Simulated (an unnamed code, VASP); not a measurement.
## SnS2 in VASP and in the unnamed code

File INCAR:

```
SYSTEM = SnS2
ALGO = Normal
EDIFF = 1E-6
ENCUT = 500
GGA = PE
GGA_COMPAT = .FALSE.
ISIF = 2
ISMEAR = 0
LASPH = .TRUE.
LCHARG = .TRUE.
LORBIT = 11
LORBMOM = .TRUE.
LREAL = .FALSE.
LSORBIT = .TRUE.
LVHAR = .TRUE.
LWAVE = .FALSE.
MAGMOM = 0 0 0 0 0 0 0 0 0
NBANDS = 39
NELM = 200
PREC = Accurate
SIGMA = 0.01
```

Contents of KPOINTS:

```
k-points
0
G
  8 8 5
  0 0 0
```

File POSCAR:

```
SnS2
1.0
    3.6390000000      0.0000000000      0.0000000000
   -1.8195000000      3.1514664444      0.0000000000
    0.0000000000      0.0000000000      5.8680000000
Sn S
1 2
Direct
    0.0000000000      0.0000000000      0.0000000000
    0.6666666667      0.3333333333      0.7500000000
    0.3333333333      0.6666666667      0.2500000000
```

input.yaml

```yaml
crystal:
  lattice:
    - [3.639, 0.0, 0.0]
    - [-1.8195, 3.1514664444, 0.0]
    - [0.0, 0.0, 5.868]
  atoms:
    - { symbol: Sn, position: [0.0, 0.0, 0.0] }
    - { symbol: S, position: [0.6666666667, 0.3333333333, 0.75] }
    - { symbol: S, position: [0.3333333333, 0.6666666667, 0.25] }
hamiltonian:
  xc: pbe
  pseudopotentials: { kind: paw_fr }
magnetization:
  noncollinear: true
  spin_orbit: true
kpoints:
  mp_grid: { grid: [8, 8, 5] }
scf:
  occupations: { method: fixed }
output:
  forces: true
  stress: true
  eigenvalues: true
  write_density: true
  write_potential: true
  elf: true
  volumetric_format: npy
```

Alike in both runs: functional PBE; k mesh 8 × 8 × 5; non-collinear spin, spin-orbit coupling.

|  | VASP | unnamed code |
| --- | --- | --- |
| version | VASP 6.6.1 | unnamed code |
| potentials or method | VASP PAW PBE potentials, release 64 (Sn_d, S) | unnamed-code PAW |
| plane-wave cutoff (eV) | 500 | 420 |
| occupations | gaussian, width 0.01 eV | fixed |
| valence electrons in the cell | 26 | 26 |
| task | single point | electron localisation function |

VASP gave:

- pressure (GPa): 4.2
- traceless stress, the component that is largest in VASP (GPa): -0.22
- rms of the force components (eV/Å): 0.113
- net moment per atom (μB): 0.00

**Question.** Which values does the unnamed code return?

**Answer.** Pressure (GPa): 4.3; traceless stress, the component that is largest in VASP (GPa): -0.25; rms of the force components (eV/Å): 0.115; net moment per atom (μB): 0.00.

Atom by atom the forces differ by 0.003 eV/Å (rms over components).

Noted on the unnamed code's run: odd divisions of the mesh miss points on the zone boundary, where band edges often lie, so the gap on the mesh can be too wide.

Cost of the runs:

- unnamed code: 9.3 s of wall time on 2 threads of an Arm Neoverse V2, started by `dft run input.yaml --threads 2 --pin off --max-ram 5120MiB --backend cpu --events-out ev --progress --plain --runs-dir out`.

Each time is that of a single run on a shared host, so it is rough. A run may also have computed things that aren't shown. The unnamed code was a development build.
